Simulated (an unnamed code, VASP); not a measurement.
## Si2Ag in VASP and in the unnamed code

```
CELL_PARAMETERS angstrom
4.01899 -4.19003 0.00000
4.01899 4.19003 0.00000
0.00000 0.00000 4.41166
ATOMIC_POSITIONS crystal
Si 0.00530 0.28748 0.50000
Si 0.99470 0.71252 0.50000
Si 0.28748 0.00530 0.50000
Si 0.71252 0.99470 0.50000
Ag 0.00000 0.50000 0.00000
Ag 0.50000 0.00000 0.00000
```

Alike in both runs: functional PBE; k mesh 6 × 6 × 8; occupations gaussian, width 0.1 eV; no spin polarisation.

The unnamed code relaxed the structure, and its values are those at the end. VASP's run is a single point on that final structure, the one shown.

```csv
,VASP,unnamed code
version,VASP 6.6.1,unnamed code
potentials or method,"VASP PAW PBE potentials, release 64 (Si, Ag)","scalar-relativistic, plane waves, PAW"
plane-wave cutoff (eV),520,420
valence electrons in the cell,38,54
```

```csv
,VASP,unnamed code,unnamed code less VASP
gap on the k mesh at the Fermi level (eV),none,none,-
pressure (GPa),0.0,0.0,+0.01
```

A gap of «none» marks a metal or a gap that the smearing closes. VASP's potentials hold 38 valence electrons a cell and the unnamed code's 54, so a difference there can come from the potentials and not from the codes.

Run times:

|  | VASP | unnamed code |
| --- | --- | --- |
| wall time | not given | 75 s |
| run on | 1 core | 1 thread |
| processor | virtual AMD Turin | Arm Neoverse V1 |
| launch command | `mpirun -np 1 vasp_std > vasp.out` | `dft run input.yaml --threads 1 --pin off --max-ram 2560MiB --backend cpu --events-out ev --progress --plain --runs-dir out` |

Each run was timed once on a shared host, so it is rough. The unnamed code's time covers its whole relaxation, of 4 steps. The unnamed code was a development build.
